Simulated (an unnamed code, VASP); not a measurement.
# One calculation of BiTeBr, two programs

```xyz
9
Lattice="4.2660 0.0000 0.0000 -2.1330 3.6945 0.0000 0.0000 0.0000 32.5740" Properties=species:S:1:pos:R:3 pbc="T T T"
Te    0.0000    2.4630    7.9017
Te    0.0000    2.4630   14.4692
Te    0.0000    2.4630   21.0331
Bi    0.0000    0.0000    9.6726
Bi    0.0000    0.0000   16.2363
Bi    0.0000    0.0000   22.8044
Br    2.1330    1.2315   11.5082
Br    2.1330    1.2315   18.0726
Br    2.1330    1.2315   24.6449
```

Alike in both runs: functional PBE; dispersion D3(BJ); k mesh 12 × 12 × 1; occupations gaussian, width 0.02 eV; no spin polarisation.

The unnamed code relaxed the structure, and its values are those at the end. VASP's run is a single point on that final structure, the one shown.

```csv
,VASP,unnamed code
version,VASP 6.6.1,unnamed code
potentials or method,"VASP PAW PBE potentials, release 64 (Te, Bi_d, Br)","scalar-relativistic, plane waves, PAW"
plane-wave cutoff (eV),400,420
valence electrons in the cell,84,114
```

|  | VASP | unnamed code | unnamed code less VASP |
| --- | --- | --- | --- |
| gap on the k mesh at the Fermi level (eV) | 0.31 | 0.31 | -0.001 |
| least direct gap on the mesh (eV) | 0.51 | 0.50 | -0.003 |
| rms of the force components (eV/Å) | 0.006 | 0.000 | -0.0058 |

VASP's potentials hold 84 valence electrons a cell and the unnamed code's 114, so a difference there can come from the potentials and not from the codes. The unnamed code's warnings: xc potential rough in thin density.

Spin-orbit coupling is off throughout.

Time and hardware:

|  | unnamed code | VASP |
| --- | --- | --- |
| wall time | 52 s | not given |
| run on | 4 threads | 1 core |
| processor | Intel Xeon 6975P-C (Granite Rapids) | AMD EPYC 9R45 (Zen 5) |
| launch command | `dft run input.yaml --threads 4 --pin off --max-ram 11776MiB --backend cpu --events-out ev --progress --plain --runs-dir out` | `mpirun -np 1 vasp_std > vasp.out` |

Each run was timed once on a host shared with other jobs, which can slow it. The unnamed code's time covers its whole relaxation, of 5 steps. The unnamed code was a development build. These times show the scale of the cost.
